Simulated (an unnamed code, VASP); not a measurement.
# Lu: VASP beside the unnamed code

Contents of INCAR:

```
SYSTEM = Lu
PREC     = Accurate       ! precision mode
ENCUT    = 520            ! plane-wave cutoff, eV
EDIFF    = 1E-6           ! SCF threshold, eV
ISMEAR   = -1             ! smearing method
SIGMA    = 0.1            ! smearing width, eV
LREAL    = .False.        ! projectors in reciprocal space
LASPH    = .True.         ! aspherical terms in the spheres
NELM     = 60             ! most SCF steps
ALGO     = Normal         ! electronic algorithm
ISIF     = 2              ! what is computed and relaxed
LWAVE    = .False.        ! write WAVECAR
LCHARG   = .True.         ! write CHGCAR
GGA      = PE             ! functional
LELF     = .True.         ! ELF
LVHAR    = .True.       
NBANDS   = 18             ! bands
```

The input KPOINTS:

```
Automatic mesh
0
Gamma
  11 11 11
  0 0 0
```

POSCAR

```
Lu
1.0
    3.0734509393      0.0000000000      0.0000000000
    0.0000000000      3.0734509393      0.0000000000
    0.0000000000      0.0000000000      3.0734509393
Lu
1
Direct
    0.0000000000      0.0000000000      0.0000000000
```

Input for the unnamed code:

```yaml
crystal:
  lattice:
    - [3.0734509393, 0.0, 0.0]
    - [0.0, 3.0734509393, 0.0]
    - [0.0, 0.0, 3.0734509393]
  atoms:
    - { symbol: Lu, position: [0.0, 0.0, 0.0] }
hamiltonian:
  xc: pbe
  pseudopotentials:
    kind: paw
    paw:
      Lu: "pseudopotentials/Lu.paw"
basis:
  ecutwfc: 420
  fft_grid_basis: typed
kpoints:
  mp_grid: { grid: [11, 11, 11], shift: [0, 0, 0] }
magnetization:
  spin_polarized: false
scf:
  occupations: { method: fermi_dirac, width: 0.1 }
  lower_state_search: "off"
output:
  stress: true
```

Alike in both runs: task single point; functional PBE; k mesh 11 × 11 × 11; occupations fermi-dirac, width 0.1 eV; no spin polarisation.

```csv
,VASP,unnamed code
version,VASP 6.6.1,unnamed code
potentials or method,"VASP PAW PBE potentials, release 64 (Lu)","plane waves (420 eV) with PAW, scalar-relativistic"
plane-wave cutoff (eV),520,420
valence electrons in the cell,25,25
```

VASP gave:

| Quantity | Value |
| --- | --- |
| pressure (GPa) | 4.7 |

Which values does the unnamed code return?

Pressure (GPa): 4.5.

The functional is the same, so the differences come from potentials, cutoffs and numerics.

Spin-orbit coupling is off throughout.

Run times:

- unnamed code: 2.7 s of wall time on 1 thread of an Intel Xeon Platinum 8259CL (Skylake/Cascade Lake), started by `dft run input.yaml --threads 1 --pin off --max-ram 3584MiB --backend cpu --events-out ev --progress --plain --runs-dir out`.

Each run was timed once on a shared host, so it is rough. A time includes anything else that the run computed. The unnamed code was a development build. These times show the scale of the cost.
